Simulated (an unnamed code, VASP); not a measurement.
## Two plane-wave programs on Re

Contents of POSCAR:

```
Re
1.0
    0.0000000000      1.9467225522      1.9467225522
    1.9467225522      0.0000000000      1.9467225522
    1.9467225522      1.9467225522      0.0000000000
Re
1
Direct
    0.0000000000      0.0000000000      0.0000000000
```

File INCAR.step1:

```
  ALGO = Normal
  EDIFF = 1E-4
  ENCUT = 520
  GGA = PE
  ISMEAR = 0
  LASPH = T
  LCHARG = F
  LREAL = F
  LWAVE = T
  NBANDS = 10
  NELM = 100
  PREC = Accurate
  SIGMA = 0.1
```

The input INCAR.step2:

```
  ALGO = Normal
  EDIFF = 1E-7
  ENCUT = 520
  ISIF = 2
  ISMEAR = 0
  ISTART = 1
  LASPH = T
  LCHARG = F
  LMIXTAU = T
  LREAL = F
  LWAVE = F
  METAGGA = R2SCAN
  NBANDS = 10
  NELM = 100
  PREC = Accurate
  SIGMA = 0.1
```

File KPOINTS:

```
k-points
0
Gamma
  18 18 18
```

Input for the unnamed code:

```yaml
crystal:
  lattice:
    - [0.0, 1.9467225522, 1.9467225522]
    - [1.9467225522, 0.0, 1.9467225522]
    - [1.9467225522, 1.9467225522, 0.0]
  atoms:
    - { symbol: Re, position: [0.0, 0.0, 0.0] }
basis:
  ecutwfc: 500
kpoints:
  mp_grid: { grid: [18, 18, 18] }
  band_path:
    path:
      - [[0.0, 0.0, 0.0], [0.5, 0.0, 0.5], [0.625, 0.25, 0.625]]
      - [[0.375, 0.375, 0.75], [0.0, 0.0, 0.0], [0.5, 0.5, 0.5], [0.5, 0.25, 0.75], [0.5, 0.0, 0.5]]
    npoints: 14
hamiltonian:
  xc: r2scan
scf:
  occupations: { method: gaussian, width: 0.1 }
  n_extra_bands: 6
output:
  forces: true
  stress: true
  eigenvalues: true
  populations: true
  dos: { projected: true, de: 0.02, nscf_kmesh: { grid: [27, 27, 27] } }
  bader: true
  write_density: true
  write_potential: true
  elf: true
  volumetric_format: npy
```

Alike in both runs: task single point; functional r2SCAN; k mesh 18 × 18 × 18; occupations gaussian, width 0.1 eV; no spin polarisation.

```csv
,VASP,unnamed code
version,VASP 6.6.1,unnamed code
potentials or method,"VASP PAW PBE potentials, release 64 (Re)","scalar-relativistic, plane waves, PAW"
plane-wave cutoff (eV),520,500
valence electrons in the cell,7,15
```

```csv
,VASP,unnamed code,unnamed code less VASP
gap on the k mesh at the Fermi level (eV),none,none,-
pressure (GPa),0.0,0.0,+0.03
```

VASP's potentials were made for PBE, not for r2SCAN. A gap of «none» marks a metal or a gap that the smearing closes. VASP's potentials hold 7 valence electrons a cell and the unnamed code's 15, so a difference there can come from the potentials and not from the codes.

Spin-orbit coupling is off throughout.

How long it took:

|  | unnamed code | VASP |
| --- | --- | --- |
| wall time | 16 s | not given |
| run on | 1 thread | 1 core |
| processor | Arm Neoverse V2 | Intel Xeon 8481C |
| launch command | `dft run input.yaml --threads 1 --pin off --max-ram 2560MiB --backend cpu --events-out ev --progress --plain --runs-dir out` | `mpirun -np 1 vasp_std > vasp.out` |

Each run was timed once on a shared host, so it is rough. A time includes anything else that the run computed. The unnamed code was a development build.
